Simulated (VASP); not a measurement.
Here is a VASP 6.6.1 calculation.

The input INCAR:

```
PREC = Accurate
ENCUT = 600
EDIFF = 1E-6
ISMEAR = 0
SIGMA = 0.2
LREAL = F
LASPH = T
NELM = 200
ALGO = Normal
ISIF = 2
LWAVE = F
LCHARG = F
ISPIN = 2
MAGMOM = 0.7 0 0 0 0 0 0 0
LORBIT = 11
LMAXMIX = 4
GGA = PE
NBANDS = 48
GGA_COMPAT = F
```

The input KPOINTS:

```
regular mesh
0
Gamma
  6 6 6
```

File POSCAR:

```
CoSi4Ru3
1.0
   -2.9118804667      2.9118804667      2.9118804667
    2.9118804667     -2.9118804667      2.9118804667
    2.9118804667      2.9118804667     -2.9118804667
Co Si Ru
1 4 3
Direct
    0.0000000000      1.0000000000      0.0000000000
    0.5000000000      0.5000000000      0.5000000000
    0.0000000000      0.5000000000      1.0000000000
    0.5000000000      0.0000000000      0.0000000000
    1.0000000000      1.0000000000      0.5000000000
    0.5000000000      0.0000000000      0.5000000000
    0.0000000000      0.5000000000      0.5000000000
    0.5000000000      0.5000000000      0.0000000000
```

Potentials or basis: VASP PAW PBE potentials, release 64 (Co, Si, Ru_pv).

Launch:

```console
$ cat potpaw_PBE.64/Co/POTCAR potpaw_PBE.64/Si/POTCAR potpaw_PBE.64/Ru_pv/POTCAR > POTCAR
$ mpirun -np 1 vasp_std > vasp.out
```

(1) Predict the net moment.

(2) Estimate the pressure.

Results:

(1) 0.00 μB per cell.

(2) -0.5 GPa.

Caveat: the moments typed at the start vanished in this run.

The PBE single point behind this (8 atoms in its input) took 7.6 min on one MPI rank of virtual AMD Turin. The host was shared, so the time is rough.
